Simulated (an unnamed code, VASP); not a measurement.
# One calculation of MgSe, two programs

```
Mg Se
1.0
     0.00000    2.72550    2.72550
     2.72550    0.00000    2.72550
     2.72550    2.72550    0.00000
Mg Se
1 1
Direct
  0.00000 0.00000 0.00000
  0.45872 0.45872 0.54128
```

Change from the starting cell: all Se atoms moved +0.225 Å, as atom 2 towards its neighbour atom 1 (Mg) at 2.725 Å.

Alike in both runs: task single point; functional r2SCAN; k mesh 8 × 8 × 8; occupations gaussian, width 0.05 eV; no spin polarisation.

```csv
,VASP,unnamed code
version,VASP 6.6.1,unnamed code
potentials or method,"VASP PAW PBE potentials, release 64 (Mg, Se), cutoff 660 eV","scalar-relativistic, plane waves, PAW"
valence electrons in the cell,8,26
```

The unnamed code gave:

- gap on the k mesh at the Fermi level (eV): 2.52
- least direct gap on the mesh (eV): 3.52
- pressure (GPa): 2.2
- traceless stress, the component that is largest in VASP (GPa): 3.51
- rms of the force components (eV/Å): 0.415

Problem. What did VASP give for the same quantities?

Solution. gap on the k mesh at the Fermi level (eV): 2.48; least direct gap on the mesh (eV): 3.49; pressure (GPa): 1.9; traceless stress, the component that is largest in VASP (GPa): 3.52; rms of the force components (eV/Å): 0.411.

VASP's potentials were made for PBE, not for r2SCAN. Atom by atom the forces differ by 0.004 eV/Å (rms over components). VASP's potentials hold 8 valence electrons a cell and the unnamed code's 26, so a difference there can come from the potentials and not from the codes.

How long it took:

- unnamed code: 9.4 s of wall time on 1 thread of an Arm Neoverse V2, started by `dft run input.yaml --threads 1 --pin off --max-ram 2560MiB --backend cpu --events-out ev --progress --plain --runs-dir out`.

Each run was timed once on a host shared with other jobs, which can slow it. A run may also have computed things that aren't shown. The unnamed code was a development build.
